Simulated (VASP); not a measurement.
Input of a VASP 6.6.1 run:

The input INCAR:

```
SYSTEM = PC5
PREC = Accurate
ENCUT = 600
EDIFF = 1E-7
ISMEAR = 0
SIGMA = 0.2
LREAL = .FALSE.
LASPH = .TRUE.
NELM = 120
ALGO = Normal
ISIF = 3
LWAVE = .FALSE.
LCHARG = .FALSE.
GGA = PE
IBRION = 2
NSW = 36
EDIFFG = -0.08
GGA_COMPAT = .FALSE.
NELMIN = 4
```

The input KPOINTS:

```
regular mesh
0
G
  4 4 4
  0 0 0
```

POSCAR

```
PC5
1.0
    0.0000000000      3.4193511400      3.4193511400
    3.4193511400      0.0000000000      3.4193511400
    3.4193511400      3.4193511400      0.0000000000
P C
1 5
Direct
    0.0000000000      0.0000000000      0.0000000000
    0.3752183100      0.8743450600      0.3752183100
    0.3752183100      0.3752183100      0.3752183100
    0.7500000000      0.7500000000      0.7500000000
    0.8743450600      0.3752183100      0.3752183100
    0.3752183100      0.3752183100      0.8743450600
```

Potentials or basis: VASP PAW PBE potentials, release 64 (P, C).

Command:

```sh
$ cat potpaw_PBE.64/P/POTCAR potpaw_PBE.64/C/POTCAR > POTCAR
$ mpirun -np 1 vasp_std > vasp.out
```

(1) Estimate the relaxed cell.

(2) Estimate the relaxed volume.

(3) Predict the space group after relaxing (to 0.1 Å).

(4) Estimate the band gap on the k mesh.

Answers

(1) a = 4.297 Å, b = 4.297 Å, c = 4.297 Å, α = 60.00°, β = 60.00°, γ = 60.00°.

(2) 9.35 Å³/atom.

(3) F-43m (No. 216).

(4) zero (an odd number of electrons rules out a gap without spin polarisation).

Caveat: the k points lie up to 0.45 Å⁻¹ apart in the final cell, too coarse for converged energies and pressures of a metal; the volume moved by over 15 % at a fixed basis, so the end points are rough; an odd number of electrons without spin polarisation forces a metal; a magnetic or distorted state may lie lower.

The PBE cell relaxation behind this (6 atoms in its input) took 5.9 min (wall time) on one MPI rank of Intel Xeon 8481C. The host was shared, so the time is rough.
